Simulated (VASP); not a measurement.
# Ga2O3 (C2/m) in VASP: single point with r2SCAN

Aim: the single point of Ga2O3 with r2SCAN.

Everything below comes from runs of VASP 6.6.1. Logs are shortened: lines on timing, memory, paths and dates and some standing lists are left out, and cuts for length are marked.

## Step 1: The cell of the first run

It takes space group C2/m (No. 12, monoclinic). Conventional cell: a = 12.572 Å, b = 3.090 Å, c = 5.905 Å, α = 90.00°, β = 103.88°, γ = 90.00°. Within 2.5 Å of Ga (site symmetry m) lie 4 O at 1.86 to 1.90 Å. Within 2.6 Å of Ga (site symmetry m) lie 6 O at 1.96 to 2.12 Å. Within 2.5 Å of O (site symmetry m) lie 3 Ga at 1.86 to 1.96 Å. O (site symmetry m) has 4 Ga at 1.90 to 2.12 Å within 2.5 Å. O (site symmetry m) has 3 Ga at 1.86 to 1.99 Å within 2.5 Å.

## Step 2: Single point, r2SCAN (11.13 Å³/atom)

POSCAR reads:

```
Ga2O3
1.0
    6.2860963394     -1.5449479903      0.0055132347
    6.2860963394      1.5449479903      0.0055132347
   -1.4215350088      0.0000000000      5.7313246707
Ga O
4 6
Direct
    0.0890666882      0.0890666882      0.7936573906
    0.9109333118      0.9109333118      0.2063426094
    0.6576033911      0.6576033911      0.3152808053
    0.3423966089      0.3423966089      0.6847191947
    0.1581961347      0.1581961347      0.1099885599
    0.8418038653      0.8418038653      0.8900114401
    0.1747771993      0.1747771993      0.5679509607
    0.8252228007      0.8252228007      0.4320490393
    0.4954649904      0.4954649904      0.2589318629
    0.5045350096      0.5045350096      0.7410681371
```

INCAR.step1 reads:

```
PREC = Accurate ; ENCUT = 660
ISMEAR = 0 ; SIGMA = 0.02
LREAL = False ; LASPH = True
NELM = 120 ; NBANDS = 55
GGA = PE ; ALGO = Normal
EDIFF = 1E-5 ; LWAVE = True
LCHARG = False ; GGA_COMPAT = False
```

INCAR.step2 reads:

```
PREC = Accurate ; ENCUT = 660
EDIFF = 1E-6 ; ISMEAR = 0
SIGMA = 0.02 ; LREAL = False
LASPH = True ; NELM = 120
ALGO = Normal ; ISIF = 2
LWAVE = False ; LCHARG = True
METAGGA = R2SCAN ; LMIXTAU = True
LELF = True ; LVHAR = True
NBANDS = 55 ; ISTART = 1
GGA_COMPAT = False
```

KPOINTS reads:

```
regular mesh
0
Gamma
  8 8 4
```

Potentials or basis: VASP PAW PBE potentials, release 64 (Ga_d, O).

The run is started by

```
cat potpaw_PBE.64/Ga_d/POTCAR potpaw_PBE.64/O/POTCAR > POTCAR
cp INCAR.step1 INCAR
mpirun -np 1 vasp_std > vasp.out
cp INCAR.step2 INCAR
mpirun -np 1 vasp_std > vasp.out
```

OUTCAR:

```text
PREC = Accurate
   ENCUT = 660
   EDIFF = 1E-6
   ISMEAR = 0
   LREAL = False
   LASPH = True
   NELM = 120
   ISIF = 2
   METAGGA = R2SCAN
   ISTART = 1

 ion  position               nearest neighbor table
   1  0.089  0.089  0.794-  10 1.86  10 1.86   5 1.86   7 1.90
   2  0.911  0.911  0.206-   9 1.86   9 1.86   6 1.86   8 1.90
   3  0.658  0.658  0.315-   5 1.96   5 1.96   9 1.99   8 2.05   7 2.12   7 2.12
   4  0.342  0.342  0.685-   6 1.96   6 1.96  10 1.99   7 2.05   8 2.12   8 2.12
   5  0.158  0.158  0.110-   1 1.86   3 1.96   3 1.96
   6  0.842  0.842  0.890-   2 1.86   4 1.96   4 1.96
   7  0.175  0.175  0.568-   1 1.90   4 2.05   3 2.12   3 2.12
   8  0.825  0.825  0.432-   2 1.90   3 2.05   4 2.12   4 2.12
   9  0.495  0.495  0.259-   2 1.86   2 1.86   3 1.99
  10  0.505  0.505  0.741-   1 1.86   1 1.86   4 1.99

  LATTYP: Found a base centered monoclinic cell.
 ALAT       =    12.5721975142
 B/A-ratio  =     0.2457721474
 C/A-ratio  =     0.4696859630
 COS(beta)  =    -0.2398833978

  Lattice vectors:

 A1 = (   6.2860963394,  -1.5449479903,   0.0055132347)
 A2 = (   6.2860963394,   1.5449479903,   0.0055132347)
 A3 = (  -1.4215350088,   0.0000000000,   5.7313246707)

Analysis of symmetry for initial positions (statically):
=====================================================================
 Subroutine PRICEL returns:
 Original cell was already a primitive cell.

 Routine SETGRP: Setting up the symmetry group for a
 base centered monoclinic supercell.

 Subroutine GETGRP returns: Found  4 space group operations
 (whereof  4 operations were pure point group operations)
 out of a pool of  4 trial point group operations.

The static configuration has the point symmetry C_2h.

Analysis of symmetry for dynamics (positions and initial velocities):
=====================================================================
 Subroutine PRICEL returns:
 Original cell was already a primitive cell.

 Routine SETGRP: Setting up the symmetry group for a
 base centered monoclinic supercell.

 Subroutine GETGRP returns: Found  4 space group operations
 (whereof  4 operations were pure point group operations)
 out of a pool of  4 trial point group operations.

The dynamic configuration has the point symmetry C_2h.

 Subroutine INISYM returns: Found  4 space group operations
 (whereof  4 operations are pure point group operations),
 and found     1 'primitive' translations

----------------------------------------------------------------------------------------

                                     Primitive cell

  volume of cell :     111.3459

  direct lattice vectors                    reciprocal lattice vectors
     6.286096339 -1.544947990  0.005513235     0.079523321 -0.323635490  0.019724094
     6.286096339  1.544947990  0.005513235     0.079523321  0.323635490  0.019724094
    -1.421535009  0.000000000  5.731324671    -0.000152995  0.000000000  0.174441786

  length of vectors
     6.473167839  6.473167839  5.904984696     0.333845666  0.333845666  0.174441853

  position of ions in fractional coordinates (direct lattice)
     0.089066688  0.089066688  0.793657391
     0.910933312  0.910933312  0.206342609
     0.657603391  0.657603391  0.315280805
     0.342396609  0.342396609  0.684719195
     0.158196135  0.158196135  0.109988560
     0.841803865  0.841803865  0.890011440
     0.174777199  0.174777199  0.567950961
     0.825222801  0.825222801  0.432049039
     0.495464990  0.495464990  0.258931863
     0.504535010  0.504535010  0.741068137

  ion indices of the primitive-cell ions
   primitive index   ion index
                 1           1
                 2           2
                 3           3
                 4           4
                 5           5
                 6           6
                 7           7
                 8           8
                 9           9
                10          10

----------------------------------------------------------------------------------------

 KPOINTS: regular mesh

Automatic generation of k-mesh.
 Grid dimensions read from file:
 generate k-points for:    8    8    4

 Generating k-lattice:

  Cartesian coordinates                     Fractional coordinates (reciprocal lattice)
     0.009940415 -0.040454436  0.002465512     0.125000000  0.000000000  0.000000000
     0.009940415  0.040454436  0.002465512     0.000000000  0.125000000  0.000000000
    -0.000038249  0.000000000  0.043610447     0.000000000  0.000000000  0.250000000

  Length of vectors
     0.041730708  0.041730708  0.043610463

  Shift w.r.t. Gamma in fractional coordinates (k-lattice)
     0.000000000  0.000000000  0.000000000

 Subroutine IBZKPT returns following result:
 ===========================================

 Found     78 irreducible k-points:

 Following reciprocal coordinates:
            Coordinates               Weight
  0.000000  0.000000  0.000000      1.000000
  0.125000  0.000000  0.000000      4.000000
  0.250000  0.000000  0.000000      4.000000
  0.375000  0.000000  0.000000      4.000000
  0.500000  0.000000  0.000000      2.000000
  0.125000  0.125000  0.000000      2.000000
[... 16 lines left out ...]
  0.125000  0.000000  0.250000      4.000000
  0.250000  0.000000  0.250000      4.000000
 [... further k-points ...]
   k-points           NKPTS =     78   k-points in BZ     NKDIM =     78   number of bands    NBANDS=     55
   number of dos      NEDOS =    301   number of ions     NIONS =     10
   total plane-waves  NPLWV = 145800
   dimension x,y,z NGX =    54 NGY =   54 NGZ =   50
   dimension x,y,z NGXF=   108 NGYF=  108 NGZF=  100
   ions per type =               4   6
   NGX,Y,Z   is equivalent  to a cutoff of  13.87, 13.87, 14.08 a.u.
   NGXF,Y,Z  is equivalent  to a cutoff of  27.74, 27.74, 28.15 a.u.
 SYSTEM =  unknown system
   PREC   = accura    normal or accurate (medium, high low for compatibility)
   ISTART =      1    job   : 0-new  1-cont  2-samecut
   ICHARG =      0    charge: 1-file 2-atom 10-const
   ISPIN  =      1    spin polarized calculation?
   LNONCOLLINEAR =      F non collinear calculations
   LSORBIT =      F    spin-orbit coupling
   LASPH  =      T    aspherical Exc in radial PAW
   ENCUT  =  660.0 eV  48.51 Ry    6.96 a.u.  13.56 13.56 12.37*2*pi/ulx,y,z
   NELM   =    120;   NELMIN=  2; NELMDL=  0     # of ELM steps
   EDIFF  = 0.1E-05   stopping-criterion for ELM
   LREAL  =      F    real-space projection
   EDIFFG = 0.1E-04   stopping-criterion for IOM
   NSW    =      0    number of steps for IOM
   IBRION =     -1    ionic relax: 0-MD 1-quasi-New 2-CG
   NFREE  =      0    steps in history (QN), initial steepest desc. (CG)
   ISIF   =      2    stress and relaxation
   ISYM   =      2    0-nonsym 1-usesym 2-fastsym
   POTIM  = 0.5000    time-step for ionic-motion
   TEBEG  =    0.0;   TEEND  =   0.0 temperature during run
   PSTRESS=    0.0 pullay stress
   NELECT =      88.0000    total number of electrons
   NUPDOWN=      -1.0000    fix difference up-down
   EMIN   =  10.00;   EMAX   =-10.00  energy-range for DOS
   EFERMI =   0.00;   METHOD = LEGACY
   ISMEAR =     0;   SIGMA  =   0.02  broadening in eV -4-tet -1-fermi 0-gaus
   EFERMI_NEDOS =   21; number of points for ismear=-14 and -15
   IALGO  =     38    algorithm
   IMIX   =      4    mixing-type and parameters
     AMIX     =   0.40;   BMIX     =  1.00
     AMIX_MAG =   1.60;   BMIX_MAG =  1.00
  volume/ion in A,a.u.               =      11.13        75.14
  Fermi-wavevector in a.u.,A,eV,Ry     =   1.513599  2.860288 31.170716  2.290983
  Thomas-Fermi vector in A             =   2.623369
   LORBIT       =      0    0 simple, 1 ext, 2 COOP (PROOUT), +10 PAW based schemes
   METAGGA = R2SCAN    functional components
   LHFCALC =     F    Hartree Fock is set to
   AEXX    =    0.0000 exact exchange contribution
   IVDW    =     0    specifies the selected vdW correction
   LEPSILON=     F    determine dielectric tensor
   LRPA    =     F    only Hartree local field effects (RPA)
 non-spin polarized calculation
 Gauss-broadening in eV      SIGMA  =   0.02
  energy-cutoff  :      660.00
  volume of cell :      111.35
 maximum number of plane-waves:      4320
   NGX = 27   NGY = 27   NGZ = 25

 number of electron      88.0000000 magnetization

 Free energy of the ion-electron system (eV)
  ---------------------------------------------------
  ext. energy  EPLUGINS =         0.00000000
  ---------------------------------------------------
  free energy    TOTEN  =      -102.34302741 eV

  energy without entropy =     -102.34302741  energy(sigma->0) =     -102.34302741

 E-fermi :   2.9571     XC(G=0): -12.1489

 val. band max:        2.8311784755   @ k =   0.5000   0.5000   0.5000
 cond. band min:       5.3794884627   @ k =   0.0000   0.0000   0.0000
 fundamental gap:      2.5483099872
 Fermi energy:         2.9570896286

 k-point     1 :       0.0000    0.0000    0.0000
  band No.  band energies     occupation
      1     -16.6010      2.00000
      2     -15.6129      2.00000
      3     -15.5705      2.00000
      4     -15.4729      2.00000
      5     -15.0443      2.00000
      6     -15.0352      2.00000
[... 47 lines left out ...]
     54      15.7820      0.00000
     55      15.9429      0.00000

 k-point     2 :       0.1250    0.0000    0.0000
  band No.  band energies     occupation
      1     -16.4938      2.00000
      2     -15.5788      2.00000
      3     -15.5657      2.00000
      4     -15.3977      2.00000
      5     -15.0473      2.00000
      6     -15.0358      2.00000
[... 47 lines left out ...]
     54      14.8499      0.00000
     55      15.0559      0.00000

 k-point     3 :       0.2500    0.0000    0.0000
  band No.  band energies     occupation
      1     -16.2060      2.00000
      2     -15.5323      2.00000
      3     -15.4674      2.00000
      4     -15.2834      2.00000
      5     -15.0536      2.00000
      6     -15.0381      2.00000
[... 1152 lines left out ...]
 k-point    23 :       0.1250    0.0000    0.2500
  band No.  band energies     occupation
      1     -16.3881      2.00000
      2     -15.7538      2.00000
      3     -15.5855      2.00000
      4     -15.3078      2.00000
      5     -15.0806      2.00000
      6     -15.0276      2.00000
[... 47 lines left out ...]
     54      15.0733      0.00000
     55      15.4621      0.00000

 k-point    24 :       0.2500    0.0000    0.2500
  band No.  band energies     occupation
      1     -16.1080      2.00000
      2     -15.6362      2.00000
      3     -15.5022      2.00000
      4     -15.2328      2.00000
      5     -15.0856      2.00000
      6     -15.0328      2.00000
[... 47 lines left out ...]
     54      14.1353      0.00000
     55      15.3092      0.00000

 [... further k-points ...]

------------------------ aborting loop because EDIFF is reached ----------------------------------------

  FORCE on cell =-STRESS in cart. coord.  units (eV):
  Direction    XX          YY          ZZ          XY          YZ          ZX
  --------------------------------------------------------------------------------------
  -------------------------------------------------------------------------------------
  Total       -5.8864929     -5.5729994     -5.8094744      0.0000000      0.0000000      0.0359153
  in kB      -84.7018394    -80.1909233    -83.5936060      0.0000000      0.0000000      0.5167912
  external PRESSURE =     -82.8287896 kB  Pullay stress =       0.0000000 kB

 VOLUME and BASIS-vectors are now :
 -----------------------------------------------------------------------------
  energy-cutoff  :      660.00
  volume of cell :      111.35
      direct lattice vectors                 reciprocal lattice vectors
     6.286096339 -1.544947990  0.005513235     0.079523321 -0.323635490  0.019724094
     6.286096339  1.544947990  0.005513235     0.079523321  0.323635490  0.019724094
    -1.421535009  0.000000000  5.731324671    -0.000152995  0.000000000  0.174441786

 POSITION                                       TOTAL-FORCE (eV/Angst)
 -----------------------------------------------------------------------------------
     -0.00845      0.00000      4.54969         0.043359      0.000000     -0.009610
     11.15911      0.00000      1.19266        -0.043359      0.000000      0.009610
      7.81933      0.00000      1.81423         0.001660      0.000000      0.044574
      3.33132      0.00000      3.92812        -0.001660      0.000000     -0.044574
      1.83252      0.00000      0.63212         0.044574      0.000000      0.025609
      9.31814      0.00000      5.11023        -0.044574      0.000000     -0.025609
      1.38997      0.00000      3.25704         0.026604      0.000000     -0.044372
      9.76069      0.00000      2.48531        -0.026604      0.000000      0.044372
      5.86100      0.00000      1.48949         0.075440      0.000000      0.028842
      5.28966      0.00000      4.25287        -0.075440      0.000000     -0.028842
 -----------------------------------------------------------------------------------
    total drift:                               -0.000000      0.000000     -0.000000

  FREE ENERGIE OF THE ION-ELECTRON SYSTEM (eV)
  ---------------------------------------------------
  free  energy   TOTEN  =      -102.3430274144 eV

  energy  without entropy=     -102.3430274144  energy(sigma->0) =     -102.34302741
```

It took 46 min on 1 thread of Intel Xeon 6975P-C (Granite Rapids), shared host; peak memory 0.71 GiB.

Results:

- Free energy: -102.3430 eV
- Pressure: -8.3 GPa
- Largest force: 0.081 eV/Å
- Band gap on the k mesh: 2.55 eV (least direct gap 2.56 eV)

Forces on the atoms (eV/Å):
```
Ga   0.043  0.000 -0.010
Ga  -0.043  0.000  0.010
Ga   0.002  0.000  0.045
Ga  -0.002  0.000 -0.045
O    0.045  0.000  0.026
O   -0.045  0.000 -0.026
O    0.027  0.000 -0.044
O   -0.027  0.000  0.044
O    0.075  0.000  0.029
O   -0.075  0.000 -0.029
```

Caveat: the cell stands under tension; the PAW data sets were made with another functional, which shifts forces and pressure a little. A k mesh can miss the band edges.
